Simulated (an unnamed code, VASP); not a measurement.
**Zr3S2 in VASP and in the unnamed code**

```
CELL_PARAMETERS angstrom
3.57611 0.00000 0.00000
-1.78805 3.09700 0.00000
0.00000 0.00000 8.75885
ATOMIC_POSITIONS crystal
Zr 0.00000 0.00000 0.00000
Zr 0.66667 0.33333 0.35235
Zr 0.33333 0.66667 0.64765
S 0.66667 0.33333 0.82124
S 0.33333 0.66667 0.17876
```

Change from the starting cell: built by hand: Rocksalt with ordered S-layer vacancies (P-3m1, No. 164).

Alike in both runs: task single point; functional PBE; k mesh 6 × 6 × 2; occupations gaussian, width 0.1 eV; no spin polarisation.

```csv
,VASP,unnamed code
version,VASP 6.6.1,unnamed code
potentials or method,"VASP PAW PBE potentials, release 64 (Zr_sv, S)","scalar-relativistic, plane waves, PAW"
plane-wave cutoff (eV),500,420
valence electrons in the cell,48,48
```

```tsv
	VASP	unnamed code	unnamed code less VASP
gap on the k mesh at the Fermi level (eV)	none	none	-
pressure (GPa)	0.1	0.1	-0.05
traceless stress, the component that is largest in VASP (GPa)	-0.83	-0.86	-0.021
rms of the force components (eV/Å)	0.070	0.074	+0.0047
```

Atom by atom the forces differ by 0.005 eV/Å (rms over components). A gap of «none» marks a metal or a gap that the smearing closes. The functional is the same, so the differences come from potentials, cutoffs and numerics.

How long it took:

- unnamed code: 1.3 s of wall time on 1 thread of an Intel Xeon 6975P-C (Granite Rapids), started by `dft run input.yaml --threads 1 --pin off --max-ram 2560MiB --backend cpu --events-out ev --progress --plain --runs-dir out`.

Each run was timed once on a host shared with other jobs, which can slow it. A run may also have computed things that aren't shown. The unnamed code was a development build.
